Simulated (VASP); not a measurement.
# AlN in VASP: notebook

Runs on AlN. Level: PBE+D3(BJ). Tasks: single point.

Everything below comes from runs of VASP 6.6.1. Logs are shortened: lines on timing, memory, paths and dates and some standing lists are left out, and cuts for length are marked.

**1. The cell of the first run**

The cell holds a slab with vacuum, 2 atoms: a = 2.977 Å, b = 2.977 Å, c = 28.000 Å, α = 90.00°, β = 90.00°, γ = 120.00°.

**2. Single point, PBE+D3(BJ)**

INCAR reads:

```
PREC = Accurate ; ENCUT = 520
EDIFF = 1E-6 ; ISMEAR = 0
SIGMA = 0.02 ; LREAL = False
LASPH = True ; NELM = 120
ALGO = Normal ; ISIF = 2
LWAVE = False ; LCHARG = False
LDIPOL = True ; IDIPOL = 3
DIPOL = 0.5 0.5 0.500 ; GGA = PE
IVDW = 12 ; NBANDS = 11
GGA_COMPAT = False ; NELMDL = -8
```

KPOINTS reads:

```
regular mesh
0
Gamma
  9 9 1
```

POSCAR reads:

```
AlN
1.0
    2.9770000000      0.0000000000      0.0000000000
   -1.4885000000      2.5781576271      0.0000000000
    0.0000000000      0.0000000000     28.0000000000
Al N
1 1
Direct
    0.3333333333      0.6666666667      0.5153035714
    0.6666666667      0.3333333333      0.4846964286
```

Potentials or basis: VASP PAW PBE potentials, release 64 (Al, N).

Started as:

```console
$ cat potpaw_PBE.64/Al/POTCAR potpaw_PBE.64/N/POTCAR > POTCAR
$ mpirun -np 1 vasp_std > vasp.out
```

OUTCAR:

```text
PREC = Accurate
   ENCUT = 520
   EDIFF = 1E-6
   ISMEAR = 0
   LREAL = False
   LASPH = True
   NELM = 120
   ISIF = 2
   GGA = PE
   IVDW = 12
   NELMDL = -8
 IVDW          = 12

 ion  position               nearest neighbor table
   1  0.333  0.667  0.515-   2 1.92   2 1.92   2 1.92
   2  0.667  0.333  0.485-   1 1.92   1 1.92   1 1.92

  LATTYP: Found a hexagonal cell.
 ALAT       =     2.9770000000
 C/A-ratio  =     9.4054417199

  Lattice vectors:

 A1 = (   2.9770000000,   0.0000000000,   0.0000000000)
 A2 = (  -1.4885000000,   2.5781576271,   0.0000000000)
 A3 = (   0.0000000000,   0.0000000000,  28.0000000000)

Analysis of symmetry for initial positions (statically):
=====================================================================
 Subroutine PRICEL returns:
 Original cell was already a primitive cell.

 Routine SETGRP: Setting up the symmetry group for a
 hexagonal supercell.

 Subroutine GETGRP returns: Found  6 space group operations
 (whereof  6 operations were pure point group operations)
 out of a pool of 24 trial point group operations.

The static configuration has the point symmetry C_3v.

Analysis of symmetry for dynamics (positions and initial velocities):
=====================================================================
 Subroutine PRICEL returns:
 Original cell was already a primitive cell.

 Routine SETGRP: Setting up the symmetry group for a
 hexagonal supercell.

 Subroutine GETGRP returns: Found  6 space group operations
 (whereof  6 operations were pure point group operations)
 out of a pool of 24 trial point group operations.

The dynamic configuration has the point symmetry C_3v.

 Subroutine INISYM returns: Found  6 space group operations
 (whereof  6 operations are pure point group operations),
 and found     1 'primitive' translations

----------------------------------------------------------------------------------------

                                     Primitive cell

  volume of cell :     214.9049

  direct lattice vectors                    reciprocal lattice vectors
     2.977000000  0.000000000  0.000000000     0.335908633  0.193936940  0.000000000
    -1.488500000  2.578157627  0.000000000     0.000000000  0.387873879  0.000000000
     0.000000000  0.000000000 28.000000000     0.000000000  0.000000000  0.035714286

  length of vectors
     2.977000000  2.977000000 28.000000000     0.387873879  0.387873879  0.035714286

  position of ions in fractional coordinates (direct lattice)
     0.333333333  0.666666667  0.515303571
     0.666666667  0.333333333  0.484696429

  ion indices of the primitive-cell ions
   primitive index   ion index
                 1           1
                 2           2

----------------------------------------------------------------------------------------

 KPOINTS: regular mesh

Automatic generation of k-mesh.
 Grid dimensions read from file:
 generate k-points for:    9    9    1

 Generating k-lattice:

  Cartesian coordinates                     Fractional coordinates (reciprocal lattice)
     0.037323181  0.021548549  0.000000000     0.111111111  0.000000000  0.000000000
     0.000000000  0.043097098  0.000000000     0.000000000  0.111111111  0.000000000
     0.000000000  0.000000000  0.035714286     0.000000000  0.000000000  1.000000000

  Length of vectors
     0.043097098  0.043097098  0.035714286

  Shift w.r.t. Gamma in fractional coordinates (k-lattice)
     0.000000000  0.000000000  0.000000000

 Subroutine IBZKPT returns following result:
 ===========================================

 Found     12 irreducible k-points:

 Following reciprocal coordinates:
            Coordinates               Weight
  0.000000  0.000000  0.000000      1.000000
  0.111111  0.000000  0.000000      6.000000
  0.222222  0.000000  0.000000      6.000000
  0.333333  0.000000  0.000000      6.000000
  0.444444  0.000000  0.000000      6.000000
  0.111111  0.111111  0.000000      6.000000
  0.222222  0.111111  0.000000     12.000000
  0.333333  0.111111  0.000000     12.000000
  0.444444  0.111111  0.000000      6.000000
  0.222222  0.222222  0.000000      6.000000
  0.333333  0.222222  0.000000     12.000000
  0.333333  0.333333  0.000000      2.000000
   k-points           NKPTS =     12   k-points in BZ     NKDIM =     12   number of bands    NBANDS=     11
   number of dos      NEDOS =    301   number of ions     NIONS =      2
   total plane-waves  NPLWV = 120960
   dimension x,y,z NGX =    24 NGY =   24 NGZ =  210
   dimension x,y,z NGXF=    48 NGYF=   48 NGZF=  420
   ions per type =               1   1
   NGX,Y,Z   is equivalent  to a cutoff of  13.40, 13.40, 12.47 a.u.
   NGXF,Y,Z  is equivalent  to a cutoff of  26.80, 26.80, 24.94 a.u.
 SYSTEM =  unknown system
   PREC   = accura    normal or accurate (medium, high low for compatibility)
   ISTART =      0    job   : 0-new  1-cont  2-samecut
   ICHARG =      2    charge: 1-file 2-atom 10-const
   ISPIN  =      1    spin polarized calculation?
   LNONCOLLINEAR =      F non collinear calculations
   LSORBIT =      F    spin-orbit coupling
   LASPH  =      T    aspherical Exc in radial PAW
   ENCUT  =  520.0 eV  38.22 Ry    6.18 a.u.   5.54  5.54 52.06*2*pi/ulx,y,z
   NELM   =    120;   NELMIN=  2; NELMDL= -8     # of ELM steps
   EDIFF  = 0.1E-05   stopping-criterion for ELM
   LREAL  =      F    real-space projection
   EDIFFG = 0.1E-04   stopping-criterion for IOM
   NSW    =      0    number of steps for IOM
   IBRION =     -1    ionic relax: 0-MD 1-quasi-New 2-CG
   NFREE  =      0    steps in history (QN), initial steepest desc. (CG)
   ISIF   =      2    stress and relaxation
   ISYM   =      2    0-nonsym 1-usesym 2-fastsym
   POTIM  = 0.5000    time-step for ionic-motion
   TEBEG  =    0.0;   TEEND  =   0.0 temperature during run
   PSTRESS=    0.0 pullay stress
   NELECT =       8.0000    total number of electrons
   NUPDOWN=      -1.0000    fix difference up-down
   EMIN   =  10.00;   EMAX   =-10.00  energy-range for DOS
   EFERMI =   0.00;   METHOD = LEGACY
   ISMEAR =     0;   SIGMA  =   0.02  broadening in eV -4-tet -1-fermi 0-gaus
   EFERMI_NEDOS =   21; number of points for ismear=-14 and -15
   IALGO  =     38    algorithm
   IMIX   =      4    mixing-type and parameters
     AMIX     =   0.40;   BMIX     =  1.00
     AMIX_MAG =   1.60;   BMIX_MAG =  1.00
  volume/ion in A,a.u.               =     107.45       725.12
  Fermi-wavevector in a.u.,A,eV,Ry     =   0.546625  1.032971  4.065404  0.298799
  Thomas-Fermi vector in A             =   1.576517
   LORBIT       =      0    0 simple, 1 ext, 2 COOP (PROOUT), +10 PAW based schemes
   GGA     = PE    functional components
   LHFCALC =     F    Hartree Fock is set to
   AEXX    =    0.0000 exact exchange contribution
   IVDW    =    12    specifies the selected vdW correction
   LEPSILON=     F    determine dielectric tensor
   LRPA    =     F    only Hartree local field effects (RPA)
 non-spin polarized calculation
 Gauss-broadening in eV      SIGMA  =   0.02
  energy-cutoff  :      520.00
  volume of cell :      214.90
 maximum number of plane-waves:      5877
 NGX is ok and might be reduce to    24
   NGX = 11   NGY = 11   NGZ =105

 number of electron       8.0000001 magnetization

 dipolmoment           0.000000      0.000000     -0.180526 electrons x Angstroem

 Free energy of the ion-electron system (eV)
  ---------------------------------------------------
  ext. energy  EPLUGINS =         0.00000000
  ---------------------------------------------------
  free energy    TOTEN  =       -11.68703977 eV

  energy without entropy =      -11.68676115  energy(sigma->0) =      -11.68690046

 E-fermi :  -3.7418     XC(G=0):  -1.7139

 val. band max:       -3.7418260910   @ k =   0.0000   0.0000   0.0000
 cond. band min:      -3.7418255825   @ k =   0.0000   0.0000   0.0000
 fundamental gap:      0.0000005084
 Fermi energy:        -3.7418258861

 k-point     1 :       0.0000    0.0000    0.0000
  band No.  band energies     occupation
      1     -18.1485      2.00000
      2      -8.6296      2.00000
      3      -3.9579      2.00000
      4      -3.7418      1.00001
      5      -3.7418      0.99998
      6      -1.1655      0.00000
      7      -0.5216      0.00000
      8       0.4316      0.00000
      9       1.6912      0.00000
     10       2.8968      0.00000
     11       3.2164      0.00000

 k-point     2 :       0.1111    0.0000    0.0000
  band No.  band energies     occupation
      1     -17.9948      2.00000
      2      -8.4300      2.00000
      3      -4.5396      2.00000
      4      -3.8738      2.00000
      5      -3.6724      0.00000
      6      -0.8835      0.00000
      7      -0.2400      0.00000
      8       0.7188      0.00000
      9       1.9925      0.00000
     10       3.2077      0.00000
     11       3.4856      0.00000

 k-point     3 :       0.2222    0.0000    0.0000
  band No.  band energies     occupation
      1     -17.5696      2.00000
      2      -7.9141      2.00000
      3      -5.8802      2.00000
      4      -4.1853      2.00000
      5      -3.2556      0.00000
      6      -0.0797      0.00000
      7       0.5833      0.00000
      8       1.5334      0.00000
      9       2.8003      0.00000
     10       3.7062      0.00000
     11       4.1759      0.00000
[... 99 lines left out ...]
 k-point    11 :       0.3333    0.2222    0.0000
  band No.  band energies     occupation
      1     -16.3767      2.00000
      2      -8.1784      2.00000
      3      -6.3941      2.00000
      4      -5.2858      2.00000
      5      -1.8399      0.00000
      6       0.2718      0.00000
      7       2.5963      0.00000
      8       4.0013      0.00000
      9       4.7152      0.00000
     10       5.5712      0.00000
     11       6.2289      0.00000

 k-point    12 :       0.3333    0.3333    0.0000
  band No.  band energies     occupation
      1     -16.2541      2.00000
      2      -7.5616      2.00000
      3      -7.4705      2.00000
      4      -5.0503      2.00000
      5      -1.2080      0.00000
      6      -0.2524      0.00000
      7       1.8970      0.00000
      8       5.7956      0.00000
      9       5.9944      0.00000
     10       6.2841      0.00000
     11       6.8381      0.00000

------------------------ aborting loop because EDIFF is reached ----------------------------------------

 vacuum level on the upper side and lower side of the slab       (xc-potential included)        -2.095         2.080

 Edisp (eV)   -0.20067

 E8    (eV) :    -0.0825

  FORCE on cell =-STRESS in cart. coord.  units (eV):
  Direction    XX          YY          ZZ          XY          YZ          ZX
  --------------------------------------------------------------------------------------
  -------------------------------------------------------------------------------------
  Total       1.04192     1.04192    -4.26072     0.00000     0.00000     0.00000
  in kB       7.76780     7.76780   -31.76490     0.00000     0.00000     0.00000
  external pressure =       -5.41 kB  Pullay stress =        0.00 kB

 VOLUME and BASIS-vectors are now :
 -----------------------------------------------------------------------------
  energy-cutoff  :      520.00
  volume of cell :      214.90
      direct lattice vectors                 reciprocal lattice vectors
     2.977000000  0.000000000  0.000000000     0.335908633  0.193936940  0.000000000
    -1.488500000  2.578157627  0.000000000     0.000000000  0.387873879  0.000000000
     0.000000000  0.000000000 28.000000000     0.000000000  0.000000000  0.035714286

 POSITION                                       TOTAL-FORCE (eV/Angst)
 -----------------------------------------------------------------------------------
     -0.00000      1.71877     14.42850        -0.000000      0.000000     -4.973885
      1.48850      0.85939     13.57150         0.000000     -0.000000      4.973885
 -----------------------------------------------------------------------------------
    total drift:                               -0.000000      0.000000     -0.000023

  FREE ENERGIE OF THE ION-ELECTRON SYSTEM (eV)
  ---------------------------------------------------
  free  energy   TOTEN  =       -11.8877114321 eV

  energy  without entropy=      -11.8874328150  energy(sigma->0) =      -11.88757212

 vacuum level on the upper side and lower side of the slab        -1.007         3.291
```

Wall time 2 min (1 thread of Intel Xeon 8481C, shared host); peak memory 0.34 GiB.

Results:

```yaml
Free_energy: -11.8877 eV
Largest_force: 4.974 eV/Å
Band_gap_on_the_k_mesh: zero (filled and empty bands touch)
Dispersion_energy_per_atom: -0.100 eV
```

Forces on the atoms (eV/Å):
```
Al   0.000  0.000 -4.974
N    0.000  0.000  4.974
```

Levels at points of the mesh, in eV from the Fermi level:
```
           k point  band 1  band 2  band 3  band 4  band 5  band 6  band 7  band 8
(0.00, 0.00, 0.00)  -14.41   -4.89   -0.22    0.00    0.00    2.58    3.22    4.17
```

**3. Single point, PBE+D3(BJ)**

This run uses another cell than the first one.

INCAR reads:

```
ALGO = Normal ; DIPOL = 0.5 0.5 0.500
EDIFF = 1E-6 ; ENCUT = 520
GGA = PE ; GGA_COMPAT = False
IDIPOL = 3 ; ISIF = 2
ISMEAR = 0 ; IVDW = 12
LASPH = True ; LCHARG = True
LDIPOL = True ; LELF = True
LREAL = False ; LVACPOTAV = True
LVHAR = True ; LWAVE = False
NBANDS = 11 ; NELM = 120
NELMDL = -8 ; PREC = Accurate
SIGMA = 0.02
```

KPOINTS reads:

```
k-points
0
Gamma
  9 9 1
```

POSCAR reads:

```
AlN
1.0
    3.1770000000      0.0000000000      0.0000000000
   -1.5885000000      2.7513627078      0.0000000000
    0.0000000000      0.0000000000     28.0000000000
Al N
1 1
Direct
    0.3333333333      0.6666666667      0.5101964286
    0.6666666667      0.3333333333      0.4898035714
```

Potentials or basis: VASP PAW PBE potentials, release 64 (Al, N).

Started as:

```console
$ cat potpaw_PBE.64/Al/POTCAR potpaw_PBE.64/N/POTCAR > POTCAR
$ mpirun -np 1 vasp_std > vasp.out
```

It took 63 s on 1 thread of Intel Xeon 8481C, shared host; peak memory 0.35 GiB.

It converged, with:

```
Free energy                : -13.0286 eV
Largest force              : 3.489 eV/Å
Band gap on the k mesh     : 1.67 eV
Dispersion energy per atom : -0.088 eV
```

Forces on the atoms (eV/Å):
```
Al   0.000  0.000 -3.489
N    0.000  0.000  3.489
```

Levels at points of the mesh, in eV from the valence-band top:
| k point | band 2 | band 3 | band 4 | band 5 | band 6 | band 7 |
| --- | --- | --- | --- | --- | --- | --- |
| (0.00, 0.00, 0.00) | -2.69 | 0.00 | 0.00 | 1.67 | 4.07 | 4.58 |

**4. Single point, PBE+D3(BJ)**

INCAR reads:

```
SYSTEM = AlN
PREC = Accurate
ENCUT = 520
EDIFF = 1E-6
ISMEAR = 0
SIGMA = 0.02
LREAL = .False.
LASPH = .True.
NELM = 120
ALGO = Normal
ISIF = 2
LWAVE = .False.
LCHARG = .False.
LDIPOL = .True.
IDIPOL = 3
DIPOL = 0.5 0.5 0.500
GGA = PE
IVDW = 12
NBANDS = 11
GGA_COMPAT = .False.
NELMDL = -8
```

KPOINTS reads:

```
Automatic mesh
0
Gamma
  9 9 1
  0 0 0
```

POSCAR reads:

```
AlN
1.0
    2.9770000000      0.0000000000      0.0000000000
   -1.4885000000      2.5781576271      0.0000000000
    0.0000000000      0.0000000000     28.0000000000
Al N
1 1
Direct
    0.3333333333      0.6666666667      0.5051071429
    0.6666666667      0.3333333333      0.4948928571
```

Started as:

```console
$ cat potpaw_PBE.64/Al/POTCAR potpaw_PBE.64/N/POTCAR > POTCAR
$ mpirun -np 1 vasp_std > vasp.out
```

It took 57 s on 1 thread of Intel Xeon 8481C, shared host; peak memory 0.34 GiB.

Results (log left out):

```
Free energy                : -13.6068 eV
Largest force              : 1.258 eV/Å
Band gap on the k mesh     : 2.45 eV (least direct gap 2.77 eV)
Dispersion energy per atom : -0.102 eV
```

Forces on the atoms (eV/Å):
```
Al   0.000  0.000 -1.258
N    0.000  0.000  1.258
```

Levels at points of the mesh, in eV from the valence-band top:
```tsv
k point	band 2	band 3	band 4	band 5	band 6	band 7
(0.00, 0.00, 0.00)	-2.71	-0.32	-0.32	2.45	4.43	4.90
```

**5. Single point, PBE+D3(BJ)**

This run uses another cell than the first one.

INCAR reads:

```
  PREC = Accurate
  ENCUT = 520
  EDIFF = 1E-6
  ISMEAR = 0
  SIGMA = 0.02
  LREAL = False
  LASPH = True
  NELM = 120
  ALGO = Normal
  ISIF = 2
  LWAVE = False
  LCHARG = False
  LDIPOL = True
  IDIPOL = 3
  DIPOL = 0.5 0.5 0.500
  GGA = PE
  IVDW = 12
  NBANDS = 11
  GGA_COMPAT = False
  NELMDL = -8
```

KPOINTS reads:

```
Automatic mesh
0
Gamma
  9 9 1
```

POSCAR reads:

```
AlN
1.0
    2.9260000000      0.0000000000      0.0000000000
   -1.4630000000      2.5339903315      0.0000000000
    0.0000000000      0.0000000000     28.0000000000
Al N
1 1
Direct
    0.3333333333      0.6666666667      0.5076607143
    0.6666666667      0.3333333333      0.4923392857
```

Started as:

```console
$ cat potpaw_PBE.64/Al/POTCAR potpaw_PBE.64/N/POTCAR > POTCAR
$ mpirun -np 1 vasp_std > vasp.out
```

Wall time 66 s (1 thread of Intel Xeon 8481C, shared host); peak memory 0.34 GiB.

It converged, with:

- Free energy: -13.1987 eV
- Largest force: 1.719 eV/Å
- Band gap on the k mesh: 1.90 eV
- Dispersion energy per atom: -0.106 eV

Forces on the atoms (eV/Å):
```
Al   0.000  0.000 -1.719
N    0.000  0.000  1.719
```

Levels at points of the mesh, in eV from the valence-band top:
```
           k point  band 1  band 2  band 3  band 4  band 5  band 6  band 7  band 8
(0.00, 0.00, 0.00)  -14.10   -3.03    0.00    0.00    1.90    4.08    4.59    5.55
```

**6. Overview**

```csv
cell,gap on the mesh (eV),largest force (eV/Å)
"a = 2.977, b = 2.977, c = 28.000 Å, angles 90.0, 90.0, 120.0°, 2 atoms, atomic positions A",none,4.97
"a = 3.177, b = 3.177, c = 28.000 Å, angles 90.0, 90.0, 120.0°, 2 atoms, atomic positions B",1.67,3.49
"a = 2.977, b = 2.977, c = 28.000 Å, angles 90.0, 90.0, 120.0°, 2 atoms, atomic positions C",2.45,1.26
"a = 2.926, b = 2.926, c = 28.000 Å, angles 90.0, 90.0, 120.0°, 2 atoms, atomic positions D",1.90,1.72
```

Alike in all rows: task single point; level PBE+D3(BJ); potentials or basis VASP PAW PBE potentials, release 64 (Al, N); no spin polarisation; k mesh 9 × 9 × 1; cutoff (eV) 520; smearing gaussian 0.02 eV.

Total energies depend on the potentials used, so only differences within one code and one set of settings carry meaning.
